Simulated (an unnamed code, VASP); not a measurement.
# GaP: VASP beside the unnamed code

```xyz
2
Lattice="0.0216 2.6903 2.6687 2.6903 0.0216 2.6687 2.7119 2.7119 0.0000" Properties=species:S:1:pos:R:3 pbc="T T T"
Ga    0.0000    0.0000    0.0064
P     1.3559    1.3559    1.3279
```

Change from the starting cell: strained cell.

Alike in both runs: functional LDA; k mesh 8 × 8 × 8; occupations gaussian, width 0.02 eV; no spin polarisation.

The unnamed code relaxed the structure, and its values are those at the end. VASP's run is a single point on that final structure, the one shown.

|  | VASP | unnamed code |
| --- | --- | --- |
| version | VASP 6.6.1 | unnamed code |
| potentials or method | VASP PAW LDA potentials, release 64 (Ga_d, P) | scalar-relativistic, plane waves, PAW |
| plane-wave cutoff (eV) | 500 | 420 |
| valence electrons in the cell | 18 | 18 |

|  | VASP | unnamed code | unnamed code less VASP |
| --- | --- | --- | --- |
| gap on the k mesh at the Fermi level (eV) | 1.24 | 1.24 | +0.001 |
| least direct gap on the mesh (eV) | 1.96 | 1.93 | -0.029 |
| pressure (GPa) | 1.4 | 1.3 | -0.07 |

The unnamed code warns that its potentials were made for another functional, while VASP's fit it. LDA's correlation is that of Perdew and Zunger in VASP and of Perdew and Wang (1992) in the unnamed code. The unnamed code's warnings: stress scf threshold loose.

Cost of the runs:

|  | VASP | unnamed code |
| --- | --- | --- |
| wall time | not given | 3 s |
| run on | 1 core | 4 threads |
| processor | Intel Xeon 8259CL | Intel Xeon 6975P-C (Granite Rapids) |
| launch command | `mpirun -np 1 vasp_std > vasp.out` | `dft run input.yaml --threads 4 --pin off --max-ram 10240MiB --backend cpu --events-out ev --progress --plain --runs-dir out` |

Each run was timed once on a shared host, so it is rough. The unnamed code's time covers its whole relaxation, of 4 steps. The unnamed code was a development build.
